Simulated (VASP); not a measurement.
Write the native input for VASP 6.6.1 that does the following.

- Task: electric field gradients
- Functional: PBE
- Potentials or basis: VASP PAW PBE potentials, release 64 (In_d, Se)
- Cutoff: 520 eV
- k mesh: 7 × 7 × 7
- Occupations: fermi-dirac, width 0.01 eV
- Spin: no spin polarisation
- Dipole correction: no
- Further INCAR settings: ALGO = Normal; EDIFF = 1e-08; NBANDS = 27

The structure of InSe lies in POSCAR:

```
InSe
1.0
    2.0066442162      1.1585365784      8.3443003359
   -2.0066442162      1.1585365784      8.3443003359
    0.0000000000     -2.3170731568      8.3443003359
In Se
2 2
Direct
    0.0000000000      0.0000000000      0.0000000000
    0.1122000000      0.1122000000      0.1122000000
    0.6155000000      0.6155000000      0.6155000000
    0.8300000000      0.8300000000      0.8300000000
```

These files were run (other wordings do the same):

INCAR

```
PREC     = Accurate       # precision mode
ENCUT    = 520            # plane-wave cutoff, eV
EDIFF    = 1E-8           # SCF threshold, eV
ISMEAR   = -1             # smearing method
SIGMA    = 0.01           # smearing width, eV
LREAL    = F              # projectors in reciprocal space
LASPH    = T              # aspherical terms in the spheres
NELM     = 80             # most SCF steps
ALGO     = Normal         # electronic algorithm
ISIF     = 2              # what is computed and relaxed
LWAVE    = F              # write WAVECAR
LCHARG   = F              # write CHGCAR
GGA      = PE             # functional
LEFG     = T            
NBANDS   = 27             # bands
```

KPOINTS

```
regular mesh
0
Gamma
  7 7 7
```

Potentials or basis: VASP PAW PBE potentials, release 64 (In_d, Se).

Command:

```sh
$ cat potpaw_PBE.64/In_d/POTCAR potpaw_PBE.64/Se/POTCAR > POTCAR
$ mpirun -np 1 vasp_std > vasp.out
```

It gave:

```json
{
 "Pressure": "2.4 GPa",
 "Largest force": "0.192 eV/Å",
 "Band gap on the k mesh": "0.71 eV (least direct gap 0.72 eV)",
 "Largest electric field gradient by atom": "In -103.3, -103.6; Se -57.8, -61.7 V/Å²"
}
```

Caveat: without QUAD_EFG the Cq values of the log hold for a quadrupole moment of 1 mb, not for the nuclei; spin-orbit coupling is left out, which moves the levels of the heavy elements.

Wall time 12 min on 1 thread of Intel(R) Xeon(R) Platinum 8259CL CPU @ 2.50GHz (Skylake/Cascade Lake), with other jobs on the host, peak memory 0.59 GiB.
